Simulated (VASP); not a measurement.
# ZrO2 (P4_2/nmc) in VASP: notebook

Runs on ZrO2. Level: PBE. Tasks: elastic constants, vibrations by perturbation theory.

Everything below comes from runs of VASP 6.6.1. Logs are shortened: lines on timing, memory, paths and dates and some standing lists are left out, and cuts for length are marked.

### Step 1. The cell of the first run

Symmetry: P4_2/nmc, No. 137, tetragonal system. The conventional cell has a = 3.539 Å, b = 3.539 Å, c = 5.061 Å, α = 90.00°, β = 90.00°, γ = 90.00°. Within 2.7 Å of Zr (site symmetry -4m2) lie 8 O at 2.07 to 2.29 Å. O (site symmetry 2mm) has 4 Zr at 2.07 to 2.29 Å and 6 O at 2.53 Å within 2.7 Å.

### Step 2. Elastic constants, PBE

INCAR

```
PREC = Accurate ; ENCUT = 600
EDIFF = 1E-8 ; ISMEAR = 0
SIGMA = 0.01 ; LREAL = F
LASPH = T ; NELM = 120
ALGO = Normal ; ISIF = 3
LWAVE = F ; LCHARG = F
GGA = PE ; IBRION = 6
NFREE = 2 ; POTIM = 0.015
NSW = 1 ; GGA_COMPAT = F
KPAR = 4
```

KPOINTS

```
regular mesh
0
Gamma
  6 6 6
```

POSCAR

```
ZrO2
1.0
    3.5392480992      0.0000000000      0.0000000000
    0.0000000000      3.5392480992      0.0000000000
    0.0000000000      0.0000000000      5.0611591951
Zr O
2 4
Direct
    0.0000000000      0.0000000000      0.0000000000
    0.5000000000      0.5000000000      0.5000000000
    0.0000000000      0.5000000000      0.2136844251
    0.0000000000      0.5000000000      0.7136844251
    0.5000000000      0.0000000000      0.2863155749
    0.5000000000      0.0000000000      0.7863155749
```

Potentials or basis: VASP PAW PBE potentials, release 64 (Zr_sv, O).

On the command line:

```
$ cat potpaw_PBE.64/Zr_sv/POTCAR potpaw_PBE.64/O/POTCAR > POTCAR
$ mpirun -np 4 vasp_std > vasp.out
```

OUTCAR:

```text
PREC = Accurate
   ENCUT = 600
   EDIFF = 1E-8
   ISMEAR = 0
   LREAL = F
   LASPH = T
   NELM = 120
   ISIF = 3
   GGA = PE
   IBRION = 6
   NFREE = 2
   POTIM = 0.015
   NSW = 1

 ion  position               nearest neighbor table
   1  0.000  0.000  0.000-   3 2.07   6 2.07   3 2.07   6 2.07   5 2.29   4 2.29   5 2.29   4 2.29
                             2 3.56   2 3.56   2 3.56   2 3.56   2 3.56   2 3.56   2 3.56   2 3.56
   2  0.500  0.500  0.500-   4 2.07   5 2.07   5 2.07   4 2.07   3 2.29   6 2.29   3 2.29   6 2.29
                             1 3.56   1 3.56   1 3.56   1 3.56   1 3.56   1 3.56   1 3.56   1 3.56
   3  0.000  0.500  0.214-   1 2.07   1 2.07   2 2.29   2 2.29
   4  0.000  0.500  0.714-   2 2.07   2 2.07   1 2.29   1 2.29
   5  0.500  0.000  0.286-   2 2.07   2 2.07   1 2.29   1 2.29
   6  0.500  0.000  0.786-   1 2.07   1 2.07   2 2.29   2 2.29

  LATTYP: Found a simple tetragonal cell.
 ALAT       =     3.5392480992
 C/A-ratio  =     1.4300097233

  Lattice vectors:

 A1 = (   3.5392480992,   0.0000000000,   0.0000000000)
 A2 = (   0.0000000000,   3.5392480992,   0.0000000000)
 A3 = (   0.0000000000,   0.0000000000,   5.0611591951)

Analysis of symmetry for initial positions (statically):
=====================================================================
 Subroutine PRICEL returns:
 Original cell was already a primitive cell.

 Routine SETGRP: Setting up the symmetry group for a
 simple tetragonal supercell.

 Subroutine GETGRP returns: Found 16 space group operations
 (whereof  8 operations were pure point group operations)
 out of a pool of 16 trial point group operations.

The static configuration has the point symmetry D_2d.
 The point group associated with its full space group is D_4h.

Analysis of symmetry for dynamics (positions and initial velocities):
=====================================================================
 Subroutine PRICEL returns:
[... 1136 lines left out ...]
  --------------------------------------------------------------------------------------
  -------------------------------------------------------------------------------------
  Total        7.0967305      7.3951923      7.2842828      0.0000000      0.0000000      0.0000000
  in kB      179.3481425    186.8908496    184.0879519      0.0000000      0.0000000      0.0000000
  external PRESSURE =     183.4423147 kB  Pullay stress =       0.0000000 kB
[... 21 lines left out ...]
  FREE ENERGIE OF THE ION-ELECTRON SYSTEM (eV)
  ---------------------------------------------------
  free  energy   TOTEN  =       -57.0356549263 eV

  energy  without entropy=      -57.0356549263  energy(sigma->0) =      -57.03565493

 INTERNAL STRAIN TENSORS FROM STRAINED CELLS
 ============================================

 INTERNAL STRAIN TENSOR FOR ION    1 for displacements in x,y,z  (eV/Angst):
          X           Y           Z          XY          YZ          ZX
  --------------------------------------------------------------------------------
  x     0.00000     0.00000    -0.00000     0.00000     0.00000    -9.52921
  y     0.00000     0.00000     0.00000     0.00000     9.52340     0.00000
  z   -14.38799    14.38738     0.00000    -0.00064     0.00029    -0.00083

 INTERNAL STRAIN TENSORS FROM DISPLACED ATOMS
 ============================================

 INTERNAL STRAIN TENSOR FOR ION    1 for displacements in x,y,z  (eV/Angst):
          X           Y           Z          XY          YZ          ZX
  --------------------------------------------------------------------------------
  x     0.00000     0.00000     0.00000     0.00000     0.00000    -9.51831
  y     0.00000     0.00000     0.00000     0.00000     9.51830     0.00000
  z   -14.35535    14.35535     0.00000     0.00000     0.00000     0.00000

 INTERNAL STRAIN TENSOR FOR ION    6 for displacements in x,y,z  (eV/Angst):
          X           Y           Z          XY          YZ          ZX
  --------------------------------------------------------------------------------
  x     0.00000     0.00000     0.00000     0.00000     0.00000    11.32658
  y     0.00000     0.00000     0.00000     0.00000    -6.73405     0.00000
  z    12.59345    -7.19627     6.57145     0.00000     0.00000     0.00000

 Eigenvectors and eigenvalues of the dynamical matrix
 ----------------------------------------------------

   1 f  =   20.898028 THz   131.306180 2PiTHz  697.083168 cm-1    86.427259 meV
             X         Y         Z           dx          dy          dz
      0.000000  0.000000  0.000000     0.000000   -0.000000    0.000000
      1.769624  1.769624  2.530580    -0.000000    0.000000    0.000000
      0.000000  1.769624  1.081491    -0.000000    0.000000   -0.500000
      0.000000  1.769624  3.612070     0.000000   -0.000000    0.500000
      1.769624  0.000000  1.449089     0.000000   -0.000000   -0.500000
      1.769624  0.000000  3.979668    -0.000000    0.000000    0.500000
[... 145 lines left out ...]
  18 f/i=    0.002543 THz     0.015976 2PiTHz    0.084815 cm-1     0.010516 meV
             X         Y         Z           dx          dy          dz
      0.000000  0.000000  0.000000    -0.000000    0.000000    0.608491
      1.769624  1.769624  2.530580    -0.000000    0.000000    0.608491
      0.000000  1.769624  1.081491    -0.000000    0.000000    0.254694
      0.000000  1.769624  3.612070    -0.000000    0.000000    0.254694
      1.769624  0.000000  1.449089    -0.000000    0.000000    0.254694
      1.769624  0.000000  3.979668    -0.000000    0.000000    0.254694

--------------------------------------------------------------------------------------------------------

 ELASTIC MODULI CONTR FROM IONIC RELAXATION (kBar)
 Direction    XX          YY          ZZ          XY          YZ          ZX
 --------------------------------------------------------------------------------
 XX        -758.1859    349.0623   -498.1373      0.0000     -0.0000     -0.0000
 YY         349.0623   -758.1859   -498.1373      0.0000     -0.0000      0.0000
 ZZ        -498.1373   -498.1373  -1213.0358      0.0000     -0.0000      0.0000
 XY           0.0000      0.0000      0.0000      0.0000      0.0000      0.0000
 YZ          -0.0000     -0.0000     -0.0000      0.0000   -595.9555      0.0000
 ZX          -0.0000      0.0000      0.0000      0.0000     -0.0000   -595.9557
 --------------------------------------------------------------------------------

 TOTAL ELASTIC MODULI (kBar)
 Direction    XX          YY          ZZ          XY          YZ          ZX
 --------------------------------------------------------------------------------
 XX        4303.6189   2617.0673    988.2843      0.0000     -0.0000     -0.0000
 YY        2617.0673   4303.6189    988.2843      0.0000     -0.0000      0.0000
 ZZ         988.2843    988.2843   4112.1013      0.0000     -0.0000      0.0000
 XY           0.0000      0.0000      0.0000   1960.7204      0.0000      0.0000
 YZ          -0.0000     -0.0000     -0.0000      0.0000    603.1740      0.0000
 ZX          -0.0000      0.0000      0.0000      0.0000     -0.0000    603.1739
 --------------------------------------------------------------------------------
```

OSZICAR:

```text
N       E                     dE             d eps       ncg     rms          rms(c)
DAV:   1     0.509497515556E+03    0.50950E+03   -0.30605E+04  2240   0.198E+03
[... 291 lines left out ...]
DAV:   4    -0.570356664497E+02   -0.23168E-04   -0.71538E-04  4216   0.185E-01    0.465E-02
DAV:   5    -0.570356558787E+02    0.10571E-04   -0.11779E-04  4100   0.913E-02    0.188E-02
DAV:   6    -0.570356552947E+02    0.58403E-06   -0.15204E-05  4416   0.330E-02    0.810E-03
DAV:   7    -0.570356549660E+02    0.32873E-06   -0.23474E-06  4096   0.113E-02    0.312E-03
DAV:   8    -0.570356549194E+02    0.46545E-07   -0.18167E-06  4060   0.935E-03    0.127E-03
DAV:   9    -0.570356549168E+02    0.26275E-08   -0.17826E-07  3776   0.349E-03    0.677E-04
DAV:  10    -0.570356549263E+02   -0.95133E-08   -0.42669E-08  2912   0.155E-03
  23 F= -.57035655E+02 E0= -.57035655E+02  d E =-.123748E-63
```

Run time: 5.8 min. Hardware: 4 MPI ranks of AMD EPYC 9R45 (Zen 5), shared host; peak memory 0.36 GiB.

What came out:

| Property | Result |
| --- | --- |
| Voigt bulk modulus | 262 GPa |
| Highest phonon frequency at Γ, LO-TO splitting left out | 697 cm⁻¹ |

Phonon frequencies in cm⁻¹ (negative: imaginary):
```
              q point                                                        frequencies
(0.000, 0.000, 0.000)  0 0 0 156 156 188 188 247 346 349 452 452 502 502 621 672 672 697
```

Elastic tensor in Voigt notation (GPa, in the Cartesian axes of the cell as first typed):
```
449 280 117   0   0   0
280 449 117   0   0   0
117 117 429   0   0   0
  0   0   0  60   0   0
  0   0   0   0  60   0
  0   0   0   0   0 196
```

Clamped-ion elastic tensor (GPa):
```
524 245 167   0   0   0
245 524 167   0   0   0
167 167 551   0   0   0
  0   0   0 120   0   0
  0   0   0   0 120   0
  0   0   0   0   0 196
```

Note on the elastic constants: the cell is under a pressure of 18.2 GPa, the mean of the first three numbers on OUTCAR's first "in kB" line. That line isn't among those quoted here. By convention, VASP's IBRION = 6 tables give the curvature of the energy in logarithmic strain, while the moduli and stability follow from the slopes of stress against strain. In a stressed cell the two differ by the pressure in the nine constants of the upper-left block (C11, C12, …, C33). So 18.2 GPa was added to those nine, and the others, such as C44, are unchanged. That makes C11 449 GPa in place of 430, and the Voigt bulk modulus 262 GPa in place of 243. The table in the OUTCAR excerpt is as VASP printed it.

Caveat: the cell is under stress, which shifts elastic constants.

### Step 3. Vibrations by perturbation theory, PBE

INCAR

```
SYSTEM = ZrO2
ALGO     = Normal         ! electronic algorithm
EDIFF    = 1E-8           ! SCF threshold, eV
ENCUT    = 600            ! plane-wave cutoff, eV
GGA      = PE             ! functional
GGA_COMPAT= .FALSE.      
IBRION   = 8              ! ionic algorithm
ISIF     = 2              ! what is computed and relaxed
ISMEAR   = 0              ! smearing method
LASPH    = .TRUE.         ! aspherical terms in the spheres
LCHARG   = .TRUE.         ! write CHGCAR
LEPSILON = .TRUE.         ! dielectric tensor by DFPT
LREAL    = .FALSE.        ! projectors in reciprocal space
LWAVE    = .FALSE.        ! write WAVECAR
NBANDS   = 33             ! bands
NELM     = 120            ! most SCF steps
NSW      = 1              ! ionic steps
PREC     = Accurate       ! precision mode
SIGMA    = 0.01           ! smearing width, eV
```

KPOINTS

```
k-points
0
G
  6 6 6
  0 0 0
```

POSCAR is that of step 2.

Potentials or basis: VASP PAW PBE potentials, release 64 (Zr_sv, O).

On the command line:

```
$ cat potpaw_PBE.64/Zr_sv/POTCAR potpaw_PBE.64/O/POTCAR > POTCAR
$ mpirun -np 1 vasp_std > vasp.out
```

OUTCAR:

```text
SYSTEM = ZrO2
   EDIFF = 1E-8
   ENCUT = 600
   GGA = PE
   IBRION = 8
   ISIF = 2
   ISMEAR = 0
   LASPH = .TRUE.
   LEPSILON = .TRUE.
   LREAL = .FALSE.
   NELM = 120
   NSW = 1
   PREC = Accurate

 ion  position               nearest neighbor table
   1  0.000  0.000  0.000-   3 2.07   6 2.07   3 2.07   6 2.07   5 2.29   4 2.29   5 2.29   4 2.29
                             2 3.56   2 3.56   2 3.56   2 3.56   2 3.56   2 3.56   2 3.56   2 3.56
   2  0.500  0.500  0.500-   4 2.07   5 2.07   5 2.07   4 2.07   3 2.29   6 2.29   3 2.29   6 2.29
                             1 3.56   1 3.56   1 3.56   1 3.56   1 3.56   1 3.56   1 3.56   1 3.56
   3  0.000  0.500  0.214-   1 2.07   1 2.07   2 2.29   2 2.29
   4  0.000  0.500  0.714-   2 2.07   2 2.07   1 2.29   1 2.29
   5  0.500  0.000  0.286-   2 2.07   2 2.07   1 2.29   1 2.29
   6  0.500  0.000  0.786-   1 2.07   1 2.07   2 2.29   2 2.29

  LATTYP: Found a simple tetragonal cell.
 ALAT       =     3.5392480992
 C/A-ratio  =     1.4300097233

  Lattice vectors:

 A1 = (   3.5392480992,   0.0000000000,   0.0000000000)
 A2 = (   0.0000000000,   3.5392480992,   0.0000000000)
[... 1216 lines left out ...]
  3Z     0.000000    0.000000    5.515225    0.000000    0.000000   -0.210367    0.000000    0.000000  -14.848973    0.000000    0.000000   10.399169    0.000000    0.000000   -2.084687    0.000000    0.000000    1.229633
  4X     0.743285    0.000000    0.000000    8.309026    0.000000    0.000000    0.984328    0.000000    0.000000  -18.301896    0.000000    0.000000    0.421299    0.000000    0.000000    7.843958    0.000000    0.000000
  4Y     0.000000   -0.329394    0.000000    0.000000    0.880280    0.000000    0.000000    0.991447    0.000000    0.000000   -8.406166    0.000000    0.000000    0.423954    0.000000    0.000000    6.439878    0.000000
  4Z     0.000000    0.000000   -0.210367    0.000000    0.000000    5.515225    0.000000    0.000000   10.399169    0.000000    0.000000  -14.848973    0.000000    0.000000    1.229633    0.000000    0.000000   -2.084687
  5X    -0.329394    0.000000    0.000000    0.880280    0.000000    0.000000    6.439878    0.000000    0.000000    0.423954    0.000000    0.000000   -8.406166    0.000000    0.000000    0.991447    0.000000    0.000000
  5Y     0.000000    0.743285    0.000000    0.000000    8.309026    0.000000    0.000000    7.843958    0.000000    0.000000    0.421299    0.000000    0.000000  -18.301896    0.000000    0.000000    0.984328    0.000000
  5Z     0.000000    0.000000   -0.210367    0.000000    0.000000    5.515225    0.000000    0.000000   -2.084687    0.000000    0.000000    1.229633    0.000000    0.000000  -14.848973    0.000000    0.000000   10.399169
  6X     8.309026    0.000000    0.000000    0.743285    0.000000    0.000000    0.421299    0.000000    0.000000    7.843958    0.000000    0.000000    0.984328    0.000000    0.000000  -18.301896    0.000000    0.000000
  6Y     0.000000    0.880280    0.000000    0.000000   -0.329394    0.000000    0.000000    0.423954    0.000000    0.000000    6.439878    0.000000    0.000000    0.991447    0.000000    0.000000   -8.406166    0.000000
  6Z     0.000000    0.000000    5.515225    0.000000    0.000000   -0.210367    0.000000    0.000000    1.229633    0.000000    0.000000   -2.084687    0.000000    0.000000   10.399169    0.000000    0.000000  -14.848973

 Eigenvectors and eigenvalues of the dynamical matrix
 ----------------------------------------------------

   1 f  =   20.887600 THz   131.240663 2PiTHz  696.735349 cm-1    86.384135 meV
             X         Y         Z           dx          dy          dz
      0.000000  0.000000  0.000000    -0.000000   -0.000000    0.000000
      1.769624  1.769624  2.530580     0.000000    0.000000   -0.000000
      0.000000  1.769624  1.081491     0.000000    0.000000   -0.500000
      0.000000  1.769624  3.612070    -0.000000   -0.000000    0.500000
      1.769624  0.000000  1.449089    -0.000000   -0.000000   -0.500000
      1.769624  0.000000  3.979668     0.000000    0.000000    0.500000
[... 145 lines left out ...]
  18 f/i=    0.005382 THz     0.033816 2PiTHz    0.179526 cm-1     0.022258 meV
             X         Y         Z           dx          dy          dz
      0.000000  0.000000  0.000000    -0.562532    0.231041    0.000000
      1.769624  1.769624  2.530580    -0.562532    0.231041    0.000000
      0.000000  1.769624  1.081491    -0.236226    0.096832    0.000000
      0.000000  1.769624  3.612070    -0.235765    0.097022    0.000000
      1.769624  0.000000  1.449089    -0.236226    0.096832    0.000000
      1.769624  0.000000  3.979668    -0.235765    0.097022    0.000000

--------------------------------------------------------------------------------------------------------

 MACROSCOPIC STATIC DIELECTRIC TENSOR IONIC CONTRIBUTION
 ------------------------------------------------------
          30.973183     0.000000     0.000000
           0.000000    30.973183    -0.000000
           0.000000    -0.000000    14.817414
 ------------------------------------------------------

 ELASTIC MODULI CONTR FROM IONIC RELAXATION (kBar)
 Direction    XX          YY          ZZ          XY          YZ          ZX
 --------------------------------------------------------------------------------
 XX        -755.8266    347.5864   -496.9230      0.0000     -0.0000      0.0000
 YY         347.5864   -755.8266   -496.9230      0.0000      0.0000     -0.0000
 ZZ        -496.9230   -496.9230  -1209.7410      0.0000     -0.0000      0.0000
 XY           0.0000      0.0000      0.0000      0.0000      0.0000      0.0000
 YZ          -0.0000      0.0000     -0.0000      0.0000   -623.3674      0.0000
 ZX           0.0000     -0.0000      0.0000      0.0000      0.0000   -640.5541
 --------------------------------------------------------------------------------

 PIEZOELECTRIC TENSOR IONIC CONTR  for field in x, y, z        (C/m^2)
          XX          YY          ZZ          XY          YZ          ZX
  --------------------------------------------------------------------------------
  x    -0.00000     0.00000     0.00000     0.00000     0.00000     0.00000
  y     0.00000     0.00000     0.00000     0.00000    -0.00000     0.00000
  z     0.00000    -0.00000     0.00000     0.00000    -0.00000    -0.00000
```

OSZICAR:

```text
N       E                     dE             d eps       ncg     rms          rms(c)
DAV:   1     0.465235381213E+03    0.46524E+03   -0.30071E+04  2640   0.168E+03
[... 320 lines left out ...]
RMM:  16    -0.379504017327E+00   -0.98830E-07    0.15996E-06 10725   0.595E-04    0.766E-06
RMM:  17    -0.379504093553E+00   -0.76225E-07    0.95658E-07 10753   0.584E-04    0.335E-06
RMM:  18    -0.379504134050E+00   -0.40498E-07    0.61231E-07 10586   0.578E-04    0.296E-06
RMM:  19    -0.379504163770E+00   -0.29719E-07    0.39234E-07 10473   0.575E-04    0.744E-07
RMM:  20    -0.379504179072E+00   -0.15302E-07    0.17229E-07 10230   0.573E-04    0.311E-07
RMM:  21    -0.379504193083E+00   -0.14011E-07    0.69045E-08  9639   0.572E-04    0.559E-07
RMM:  22    -0.379504197387E+00   -0.43043E-08   -0.19800E-10  9368   0.571E-04    0.337E-07
 Linear response finished
```

stdout:

```text
POSCAR found type information on POSCAR ZrO
 POSCAR found :  2 types and       6 ions
 scaLAPACK will be used
 LDA part: xc-table for (Slater+PW92), standard interpolation
 POSCAR, INCAR and KPOINTS ok, starting setup
 FFT: planning ... GRIDC
 FFT: planning ... GRID_SOFT
 FFT: planning ... GRID
 WAVECAR not read
[... 36 lines left out ...]
 first order change of Fermi-energy  -0.65504E-02
 force on displaced ion       3 direction 1 :  -8.406   0.000   0.001
 Born effective charge ion    3 direction 1 :  -2.292   0.000   0.000
 Linear response progress:
 first order change of Fermi-energy  -0.15556E+00
 force on displaced ion       3 direction 2 :   0.000 -18.302  -0.001
 Born effective charge ion    3 direction 2 :   0.000  -3.468   0.000
 Linear response progress:
 first order change of Fermi-energy  -0.63907E+00
 force on displaced ion       3 direction 3 :   0.000   0.000 -14.849
 Born effective charge ion    3 direction 3 :   0.000   0.000  -2.624
 Born effective charges drift removed
 Linear response finished
```

It took 58 min on 1 thread of Intel Xeon Platinum 8259CL at 2.50GHz (Skylake/Cascade Lake), shared host; peak memory 0.6 GiB.

Results:

* Electronic dielectric tensor (diagonal): 5.71, 5.71, 5.31
* Born charges (mean of the diagonal): Zr +5.59; O -2.79 e
* Highest phonon frequency at Γ, LO-TO splitting left out: 697 cm⁻¹

Phonon frequencies in cm⁻¹ (negative: imaginary):
| q point | frequencies |
| --- | --- |
| (0.000, 0.000, 0.000) | 0 0 0 156 156 188 188 247 346 349 452 452 502 502 621 672 672 697 |

Electronic dielectric tensor:
```
5.71 0.00 0.00
0.00 5.71 0.00
0.00 0.00 5.31
```

Born effective charge tensors (e):
atom 1, Zr
```
5.76 0.00 0.00
0.00 5.76 0.00
0.00 0.00 5.25
```
atom 2, Zr
```
5.76 0.00 0.00
0.00 5.76 0.00
0.00 0.00 5.25
```
atom 3, O
```
-2.29  0.00  0.00
 0.00 -3.47  0.00
 0.00  0.00 -2.62
```
atom 4, O
```
-3.47  0.00  0.00
 0.00 -2.29  0.00
 0.00  0.00 -2.62
```
atom 5, O
```
-2.29  0.00  0.00
 0.00 -3.47  0.00
 0.00  0.00 -2.62
```
atom 6, O
```
-3.47  0.00  0.00
 0.00 -2.29  0.00
 0.00  0.00 -2.62
```

Caveat: the cell stands under pressure or tension, which shifts response properties.
